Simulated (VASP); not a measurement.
Wanted: the native input for a VASP 6.6.1 run.

| Item | Value |
| --- | --- |
| Task | electric field gradients |
| Functional | PBE |
| Potentials or basis | VASP PAW PBE potentials, release 64 (Al, O, N) |
| Cutoff | 520 eV |
| k mesh | 2 × 2 × 2, shifted |
| Occupations | fermi-dirac, width 0.01 eV |
| Spin | collinear spin |
| Fixed moment | 2 μB |
| Dipole correction | no |
| Further INCAR settings | LREAL = Auto; ALGO = Normal; EDIFF = 1e-08; NBANDS = 88 |

The structure of Al15N15O (a cell with a defect) lies in POSCAR:

```
Al15N15O
1.0
    6.2595139128      0.0000000578      0.0000000000
   -3.1297570064      5.4208980350      0.0000000000
    0.0000000000      0.0000000000     10.0348065929
Al O N
15 1 15
Direct
    0.3339123795      0.1683018025      0.2517760681
    0.3369962463      0.1662624925      0.7511146112
    0.1673217804      0.3356418593      1.0004185739
    0.3394946221      0.6696261860      0.2519266031
    0.1714819036      0.8354260705      0.4981343096
    0.3385648692      0.6758112882      0.7479443652
    0.1674906643      0.8345954502      1.0013803480
    0.8319788318      0.1623902215      0.2511249460
    0.6666813861      0.3312279981      0.4981366181
    0.8279957865      0.1650328994      0.7479241860
    0.6678430960      0.3355040973      1.0012595438
    0.8356523273      0.6668119480      0.2488670953
    0.6723335759      0.8280449870      0.5026429229
    0.8362514021      0.6673505895      0.7499191331
    0.6692843362      0.8336600688      0.9985635055
    0.3421019599      0.1605606561      0.4355078944
    0.1686986783      0.3329767961      0.1919601994
    0.3333924827      0.1690216681      0.9410079291
    0.1691380412      0.3353294900      0.7131641158
    0.3604773803      0.7074748613      0.4355281913
    0.1705840326      0.8346176374      0.1902835406
    0.3338025482      0.6706717128      0.9394790556
    0.1701864340      0.8372068043      0.6875606985
    0.7918554252      0.1394290798      0.4347417453
    0.6675407753      0.3320620738      0.1900639439
    0.8320667495      0.1694248868      0.9393481078
    0.6663166272      0.3331140239      0.6874519800
    0.8374463252      0.6648825438      0.4391098873
    0.6712807745      0.8302606496      0.1859020815
    0.8350366376      0.6680176348      0.9388764105
    0.6713684472      0.8323485134      0.6923063341
```

The input as run:

INCAR

```
PREC = Accurate
ENCUT = 520
EDIFF = 1E-8
ISMEAR = -1
SIGMA = 0.01
LREAL = Auto
LASPH = True
NELM = 150
ALGO = Normal
ISIF = 2
LWAVE = False
LCHARG = False
ISPIN = 2
MAGMOM = 0 0 0 0 0 0 0 0 0 0 0 0 0 0 0 0.02 0.02 0.05 0.53 0.39 0.01 0.05 0 0.4 0.01 0.05 0 0.01 0.01 0 0
LORBIT = 11
NUPDOWN = 2.0
GGA = PE
LEFG = True
NBANDS = 88
KPAR = 2
NCORE = 2
```

KPOINTS

```
Automatic mesh
0
Gamma
  2 2 2
  0.5 0.5 0.5
```

Potentials or basis: VASP PAW PBE potentials, release 64 (Al, O, N).

Launch:

```sh
$ cat potpaw_PBE.64/Al/POTCAR potpaw_PBE.64/O/POTCAR potpaw_PBE.64/N/POTCAR > POTCAR
$ mpirun -np 4 vasp_std > vasp.out
```

Results of the run:

* Pressure: 0.8 GPa
* Largest force: 0.397 eV/Å
* Net moment: 2.00 μB per cell
* Site moments: Al +0.00, -0.01, -0.00 (each value once); O +0.02; N +0.01, +0.04, +0.46, +0.35, +0.00, +0.36 (each value once) μB
* Largest electric field gradient by atom: Al +15.0, -9.3, +3.8, -10.7, -22.2, +13.5, +2.2, -10.3, -21.7, +13.3, +2.1, +5.2, -15.0, -3.9, +4.2; O -57.0; N -1.9, +3.0, +88.2, +56.0, +3.4, +3.6, -3.0, +58.2, +3.5, -2.8, +6.8, -4.6, +1.8, +4.9 (each value once) V/Å²
* Valence electrons inside the program's atomic spheres: Al 0.78, 0.81, 0.79, 0.80, 0.83 (each value once); O 5.12; N 3.83, 3.84, 3.74, 3.78, 3.85, 3.87 (each value once)

Caveat: the k points lie up to 0.58 Å⁻¹ apart; without QUAD_EFG the Cq values of the log hold for a quadrupole moment of 1 mb, not for the nuclei; the total moment is fixed, so each spin has its own Fermi level and the state may be an excited one.

Wall time 12 min on 4 MPI ranks on Oxide Virtual Turin-like Processor (shared host), peak memory 0.48 GiB a rank.
